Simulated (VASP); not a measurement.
Write the native input for VASP 6.6.1 that does the following.

| Quantity | Value |
| --- | --- |
| Task | single point |
| Functional | PBE |
| Dispersion | D3(BJ) |
| Potentials or basis | VASP PAW PBE potentials, release 64 (Zr_sv, S) |
| Cutoff | 520 eV |
| k mesh | 2 × 2 × 1 |
| Occupations | fermi-dirac, width 0.05 eV |
| Spin | collinear spin |
| Starting moments | [0.0, 0.0, 0.0, 0.0, 0.0, 0.0, 0.0, 0.0, 0.0, 0.0, 0.0, 0.0, 1.0] μB |
| Dipole correction | no |
| Further INCAR settings | ALGO = Normal; EDIFF = 1e-07; NBANDS = 67 |

The structure of Zr4S9 lies in POSCAR:

```
Zr4S9
1.0
    7.3600000000      0.0000000000      0.0000000000
   -3.6800000000      6.3739470000      0.0000000000
    0.0000000000      0.0000000000     15.9000000000
Zr S
4 9
Direct
   -0.0009369478     -0.0036766568      0.1398401745
   -0.0008294348      0.5233732459      0.1401489221
    0.5027437579      0.0119775349      0.1811905173
    0.4952765175      0.5080607552      0.1508423348
    0.3045799685      0.1791245050      0.2432788073
    0.1532304765      0.3365937731      0.0577845928
    0.3059389021      0.6467529063      0.2434544219
    0.1884709652      0.8542011863      0.0610433565
    0.8794780059      0.2000853433      0.2443809327
    0.6474080804      0.3196232805      0.0683800033
    0.8313434170      0.6757737069      0.2387555408
    0.6472046374      0.8477864314      0.0681543948
    0.6416769542      0.0829787880      0.3300418012
```

One way to write it, as run:

INCAR

```
SYSTEM = Zr4S9
  ALGO = Normal
  EDIFF = 1E-7
  ENCUT = 520
  GGA = PE
  ISIF = 2
  ISMEAR = -1
  ISPIN = 2
  IVDW = 12
  LASPH = .TRUE.
  LCHARG = .FALSE.
  LMAXMIX = 4
  LORBIT = 11
  LREAL = .FALSE.
  LWAVE = .FALSE.
  MAGMOM = 0 0 0 0 0 0 0 0 0 0 0 0 1
  NBANDS = 67
  NELM = 150
  PREC = Accurate
  SIGMA = 0.05
```

KPOINTS

```
k-points
0
G
  2 2 1
  0 0 0
```

Potentials or basis: VASP PAW PBE potentials, release 64 (Zr_sv, S).

Launch:

```console
$ cat potpaw_PBE.64/Zr_sv/POTCAR potpaw_PBE.64/S/POTCAR > POTCAR
$ mpirun -np 1 vasp_std > vasp.out
```

Results of the run:

The largest force is 0.136 eV/Å. The band gap on the k mesh is 0.80 eV, indirect (least direct gap 0.94 eV) and the net moment is 0.00 μB per cell. The valence electrons inside the program's atomic spheres are Zr 9.68, 9.62; S 3.77, 3.72, 3.76, 3.67 and the dispersion energy per atom is -0.249 eV.

Caveat: the k points lie up to 0.49 Å⁻¹ apart.

Wall time 11 min on 1 thread of Intel(R) Xeon(R) 6975P-C (Granite Rapids) (shared host), peak memory 1.2 GiB.
